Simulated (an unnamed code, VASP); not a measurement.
## One calculation of Si3C2, two programs

File INCAR:

```
SYSTEM = Si3C2
PREC = Accurate
ENCUT = 600
EDIFF = 1E-7
ISMEAR = 0
SIGMA = 0.1
LREAL = .FALSE.
LASPH = .TRUE.
NELM = 100
ALGO = Normal
ISIF = 3
LWAVE = .FALSE.
LCHARG = .FALSE.
GGA = PE
IBRION = 2
NSW = 90
EDIFFG = -0.04
```

KPOINTS

```
regular mesh
0
G
  6 6 1
  0 0 0
```

Contents of POSCAR:

```
Si3C2
1.0
    2.7270963400      0.0000000000      0.0000000000
   -1.3635481700      2.3617347100      0.0000000000
    0.0000000000      0.0000000000     22.1145456800
Si C
6 4
Direct
    0.6666666700      0.3333333300      0.0500000000
    0.6666666700      0.3333333300      0.2500000000
    0.6666666700      0.3333333300      0.4500000000
    0.3333333300      0.6666666700      0.7500000000
    0.3333333300      0.6666666700      0.9500000000
    0.3333333300      0.6666666700      0.5500000000
    0.6666666700      0.3333333300      0.8500000000
    0.6666666700      0.3333333300      0.6500000000
    0.3333333300      0.6666666700      0.1500000000
    0.3333333300      0.6666666700      0.3500000000
```

Input for the unnamed code:

```yaml
crystal:
  lattice:
    - [2.72709634, 0.0, 0.0]
    - [-1.36354817, 2.36173471, 0.0]
    - [0.0, 0.0, 22.11454568]
  atoms:
    - { symbol: Si, position: [0.66666667, 0.33333333, 0.05] }
    - { symbol: Si, position: [0.66666667, 0.33333333, 0.25] }
    - { symbol: Si, position: [0.66666667, 0.33333333, 0.45] }
    - { symbol: Si, position: [0.33333333, 0.66666667, 0.75] }
    - { symbol: Si, position: [0.33333333, 0.66666667, 0.95] }
    - { symbol: Si, position: [0.33333333, 0.66666667, 0.55] }
    - { symbol: C, position: [0.66666667, 0.33333333, 0.85] }
    - { symbol: C, position: [0.66666667, 0.33333333, 0.65] }
    - { symbol: C, position: [0.33333333, 0.66666667, 0.15] }
    - { symbol: C, position: [0.33333333, 0.66666667, 0.35] }
basis:
  ecutwfc: 420
kpoints:
  mp_grid: { grid: [6, 6, 1] }
hamiltonian:
  xc: pbe
scf:
  occupations: { method: gaussian, width: 0.1 }
  lower_state_search: "off"
output:
  forces: true
  stress: true
  eigenvalues: true
relax:
  adjacent_minimum: "off"
  f_tol: 0.04
  max_steps: 70
  cell: { stress_tol: 0.4 }
```

Alike in both runs: task relaxation of cell and atoms; functional PBE; k mesh 6 × 6 × 1; occupations gaussian, width 0.1 eV; no spin polarisation.

|  | VASP | unnamed code |
| --- | --- | --- |
| version | VASP 6.6.1 | unnamed code |
| potentials or method | VASP PAW PBE potentials, release 64 (Si, C), cutoff 600 eV | scalar-relativistic, plane waves, PAW |
| valence electrons in the cell | 40 | 40 |

The unnamed code gave:

- gap on the k mesh at the Fermi level, each at its own relaxed structure (eV): none
- relaxed volume (Å³/atom): 10.46
- relaxed length of the cell vector where the two differ most in proportion (Å): 2.885

**Question.** Which values does VASP return?

**Answer.** gap on the k mesh at the Fermi level, each at its own relaxed structure (eV): none; relaxed volume (Å³/atom): 10.49; relaxed length of the cell vector where the two differ most in proportion (Å): 2.888.

A gap of «none» marks a metal or a gap that the smearing closes.

The k mesh is coarse, so the values compare programs but aren't converged. Noted on VASP's run: the volume moved by over 15 %.

Cost of the runs:

- unnamed code: 90 s of wall time on 1 thread of an Intel Xeon at 2.5 GHz (Skylake/Cascade Lake), started by `dft run input.yaml --threads 1 --pin off --max-ram 2560MiB --backend cpu --events-out ev --progress --plain --runs-dir out`.

Each time is that of a single run on a host shared with other jobs, which can slow it. The unnamed code's time covers its whole relaxation, of 14 steps. The unnamed code was a development build.
